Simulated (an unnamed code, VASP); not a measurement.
**AlGaN2: VASP beside the unnamed code**

```
Al N Ga
1.0
     2.92257    0.00000    0.00000
     0.00000    2.92257    0.00000
     0.00000    0.00000    4.13723
Al N Ga
1 2 1
Direct
  0.00000 0.00000 0.00000
  0.00000 0.00000 0.50000
  0.50000 0.50000 0.00000
  0.50000 0.50000 0.50000
```

Alike in both runs: task single point; functional HSE06; k mesh 4 × 4 × 4; no spin polarisation.

|  | VASP | unnamed code |
| --- | --- | --- |
| version | VASP 6.6.1 | unnamed code |
| potentials or method | VASP PAW PBE potentials, release 64 (Al, N, Ga_d) | plane waves, PAW |
| plane-wave cutoff (eV) | 520 | 420 |
| occupations | gaussian, width 0.01 eV | fixed |
| valence electrons in the cell | 26 | 26 |

VASP gave:

- gap on the k mesh at the Fermi level (eV): 2.52
- pressure (GPa): -1.0

Q: Estimate the unnamed code's values.

A: gap on the k mesh at the Fermi level (eV): 2.53; pressure (GPa): -1.5.

The unnamed code's warnings: stress exchange threshold loose, stress scf threshold loose.

The k mesh is coarse, so the values compare programs but aren't converged.

Cost of the runs:

|  | VASP | unnamed code |
| --- | --- | --- |
| wall time | not given | 6.5 s |
| run on | 1 core | 4 threads |
| processor | AMD EPYC 7R43 (Zen 3) | Arm Neoverse V1 |
| launch command | `mpirun -np 1 vasp_std > vasp.out` | `dft run input.yaml --threads 4 --pin off --max-ram 3686MiB --backend cpu --events-out ev --progress --plain --runs-dir out` |

Each run was timed once on a host shared with other jobs, which can slow it. A run may also have computed things that aren't shown. The unnamed code was a development build. These times show the scale of the cost.
